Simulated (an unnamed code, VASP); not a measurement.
## CuI: VASP beside the unnamed code

```
I Cu
1.0
     3.80639   -3.78387    0.00000
     3.80639    3.78387    0.00000
     0.00000    0.00000    4.39147
I Cu
2 2
Cartesian
  3.8064 2.0436 1.0979
  3.8064 -2.0436 3.2936
  3.8064 -0.6021 1.0979
  3.8064 0.6021 3.2936
```

Alike in both runs: task single point; functional PBE; k mesh 5 × 5 × 6; occupations fermi-dirac, width 0.05 eV; no spin polarisation.

|  | VASP | unnamed code |
| --- | --- | --- |
| version | VASP 6.6.1 | unnamed code |
| potentials or method | VASP PAW PBE potentials, release 64 (I, Cu) | unnamed-code PAW |
| plane-wave cutoff (eV) | 520 | 420 |
| valence electrons in the cell | 36 | 72 |

The unnamed code gave:

```
gap on the k mesh at the Fermi level (eV)                     : 0.97
least direct gap on the mesh (eV)                             : 0.97
pressure (GPa)                                                : -0.8
traceless stress, the component that is largest in VASP (GPa) : 1.29
rms of the force components (eV/Å)                            : 0.124
```

Question: Which values does VASP return?

Answer: gap on the k mesh at the Fermi level (eV): 0.98; least direct gap on the mesh (eV): 0.98; pressure (GPa): -0.7; traceless stress, the component that is largest in VASP (GPa): 1.23; rms of the force components (eV/Å): 0.121.

Atom by atom the forces differ by 0.005 eV/Å (rms over components). VASP's potentials hold 36 valence electrons a cell and the unnamed code's 72, so a difference there can come from the potentials and not from the codes.

Spin-orbit coupling is off throughout. Noted on the unnamed code's run: odd divisions of the mesh miss points on the zone boundary, where band edges often lie, so the gap on the mesh can be too wide.

Run times:

|  | VASP | unnamed code |
| --- | --- | --- |
| wall time | not given | 5.9 s |
| run on | 1 core | 2 threads |
| processor | Intel Xeon 6975P-C (Granite Rapids) | Arm Neoverse V1 |
| launch command | `mpirun -np 1 vasp_std > vasp.out` | `dft run input.yaml --threads 2 --pin off --max-ram 5120MiB --backend cpu --events-out ev --progress --plain --runs-dir out` |

Each run was timed once on a shared host, so it is rough. A run may also have computed things that aren't shown. The unnamed code was a development build. These times show the scale of the cost.
